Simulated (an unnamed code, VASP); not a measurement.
One calculation of ZrS, two programs

```
Zr S
1.0
     0.00000    2.60170    2.60170
     2.60170    0.00000    2.60170
     2.60170    2.60170    0.00000
Zr S
1 1
Cartesian
  0.0000 0.0000 0.0000
  2.6017 2.6017 2.6017
```

Alike in both runs: task single point; functional PBEsol; k mesh 14 × 14 × 14; occupations fermi-dirac, width 0.15 eV; no spin polarisation.

```csv
,VASP,unnamed code
version,VASP 6.6.1,unnamed code
potentials or method,"VASP PAW PBE potentials, release 64 (Zr_sv, S), cutoff 520 eV","scalar-relativistic, plane waves, PAW"
valence electrons in the cell,18,18
```

```tsv
	VASP	unnamed code	unnamed code less VASP
gap on the k mesh at the Fermi level (eV)	none	none	-
pressure (GPa)	-2.6	-2.8	-0.23
```

VASP's potentials were made for PBE, not for PBEsol. A gap of «none» marks a metal or a gap that the smearing closes.

Cost of the runs:

- unnamed code: 3.4 s of wall time on 1 thread of an Arm Neoverse V1, started by `dft run input.yaml --threads 1 --pin off --max-ram 3072MiB --backend cpu --events-out ev --progress --plain --runs-dir out`.

Each run was timed once on a host shared with other jobs, which can slow it. A time includes anything else that the run computed. The unnamed code was a development build.
